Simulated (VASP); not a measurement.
A run of VASP 6.6.1:

Contents of INCAR:

```
SYSTEM = Hf4Si3O16
PREC     = Accurate       ! precision mode
ENCUT    = 520            ! plane-wave cutoff, eV
EDIFF    = 1E-6           ! SCF threshold, eV
ISMEAR   = -1             ! smearing method
SIGMA    = 0.01           ! smearing width, eV
LREAL    = .False.        ! projectors in reciprocal space
LASPH    = .True.         ! aspherical terms in the spheres
NELM     = 120            ! most SCF steps
ALGO     = Normal         ! electronic algorithm
ISIF     = 2              ! what is computed and relaxed
LWAVE    = .False.        ! write WAVECAR
LCHARG   = .False.        ! write CHGCAR
GGA      = PE             ! functional
NBANDS   = 91             ! bands
GGA_COMPAT= .False.
```

Contents of KPOINTS:

```
Automatic mesh
0
Gamma
  1 1 1
  0.25 0.25 0.25
```

Contents of POSCAR:

```
Hf4Si3O16
1.0
    6.6465279200      0.0000000000      0.0000000000
    0.0000000000      6.6465279200      0.0000000000
    0.0000000000      0.0000000000      6.0147349600
Hf Si O
4 3 16
Direct
   -0.0036498428      0.0036498428      0.0000000000
    0.5349100100      0.4650899900      0.5000000000
   -0.0557459353      0.5025782181      0.2229346157
    0.4974217819      0.0557459353      0.7770653843
    0.0117172301      0.4993398531      0.7541878369
    0.5006601469     -0.0117172301      0.2458121631
   -0.0069993733      0.0069993733      0.5000000000
   -0.0120920763      0.8244429051      0.3140164016
    0.5471301467      0.3354874945      0.8031279609
    0.2207464514      0.4477184882      0.6108086127
    0.6816245246     -0.0110852499      0.0658080578
    0.3144051259     -0.0098524709      0.0711708304
    0.8463197435      0.5158011330      0.5637085379
   -0.0083963273      0.1880905729      0.3144324621
    0.4848420887      0.7622908219      0.6215295311
    0.2377091781      0.5151579113      0.3784704689
    0.8119094271      0.0083963273      0.6855675379
    0.0098524709      0.6855948741      0.9288291696
    0.4841988670      0.1536802565      0.4362914621
    0.0110852499      0.3183754754      0.9341919422
    0.5522815118      0.7792535486      0.3891913873
    0.1755570949      0.0120920763      0.6859835984
    0.6645125055      0.4528698533      0.1968720391
```

Potentials or basis: VASP PAW PBE potentials, release 64 (Hf_pv, Si, O).

Launch:

```sh
$ cat potpaw_PBE.64/Hf_pv/POTCAR potpaw_PBE.64/Si/POTCAR potpaw_PBE.64/O/POTCAR > POTCAR
$ mpirun -np 1 vasp_std > vasp.out
```

Hardware: 1 thread of Intel Xeon 8481C (shared host).

Problem. Estimate the wall time of this run.

Solution. Wall time 3 min on 1 thread of Intel Xeon 8481C (shared host), peak memory 0.36 GiB. Counts: scf iterations 17, k points 3.
